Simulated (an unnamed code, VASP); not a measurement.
# Ir: VASP beside the unnamed code

File INCAR:

```
ALGO = Fast ; EDIFF = 1E-7
ENCUT = 520 ; GGA = PS
ISIF = 2 ; ISMEAR = 0
LASPH = T ; LCHARG = F
LREAL = F ; LWAVE = F
NBANDS = 16 ; NELM = 60
PREC = Accurate ; SIGMA = 0.15
```

The input KPOINTS:

```
k-points
0
Gamma
  18 18 12
```

The input POSCAR:

```
Ir
1.0
    2.8614330104      0.0000000000      0.0000000000
   -1.4307165052      2.4780736782      0.0000000000
    0.0000000000      0.0000000000      4.8192732000
Ir
2
Direct
    0.6666666667      0.3333333333      0.7500000000
    0.3333333333      0.6666666667      0.2500000000
```

Input for the unnamed code:

```yaml
crystal:
  lattice:
    - [2.8614330104, 0.0, 0.0]
    - [-1.4307165052, 2.4780736782, 0.0]
    - [0.0, 0.0, 4.8192732]
  atoms:
    - { symbol: Ir, position: [0.6666666667, 0.3333333333, 0.75] }
    - { symbol: Ir, position: [0.3333333333, 0.6666666667, 0.25] }
basis:
  ecutwfc: 420
kpoints:
  mp_grid: { grid: [18, 18, 12] }
hamiltonian:
  xc: pbesol
scf:
  occupations: { method: gaussian, width: 0.15 }
output:
  forces: true
  stress: true
  eigenvalues: true
```

Change from the starting cell: strain +0.040 along x and y, +0.080 along z, atoms carried along.

Alike in both runs: task single point; functional PBEsol; k mesh 18 × 18 × 12; occupations gaussian, width 0.15 eV; no spin polarisation.

|  | VASP | unnamed code |
| --- | --- | --- |
| version | VASP 6.6.1 | unnamed code |
| potentials or method | VASP PAW PBE potentials, release 64 (Ir) | scalar-relativistic, plane waves, PAW |
| plane-wave cutoff (eV) | 520 | 420 |
| valence electrons in the cell | 18 | 34 |

|  | VASP | unnamed code | unnamed code less VASP |
| --- | --- | --- | --- |
| gap on the k mesh at the Fermi level (eV) | none | none | - |
| pressure (GPa) | -44.2 | -44.4 | -0.25 |
| traceless stress, the component that is largest in VASP (GPa) | -4.03 | -4.04 | -0.006 |

VASP's potentials were made for PBE, not for PBEsol. A gap of «none» marks a metal or a gap that the smearing closes. Both programs put the cell under strong tension, so it lies far from rest at this level. VASP's potentials hold 18 valence electrons a cell and the unnamed code's 34, so a difference there can come from the potentials and not from the codes.

Spin-orbit coupling is off throughout. Noted on VASP's run: the cell as given lies far from equilibrium.

Time and hardware:

|  | VASP | unnamed code |
| --- | --- | --- |
| wall time | not given | 7.9 s |
| run on | 1 core | 1 thread |
| processor | AMD EPYC 7R13 (Zen 3) | Arm Neoverse V1 |
| launch command | `mpirun -np 1 vasp_std > vasp.out` | `dft run input.yaml --threads 1 --pin off --max-ram 2560MiB --backend cpu --events-out ev --progress --plain --runs-dir out` |

Each run was timed once on a shared host, so it is rough. A time includes anything else that the run computed. The unnamed code was a development build.
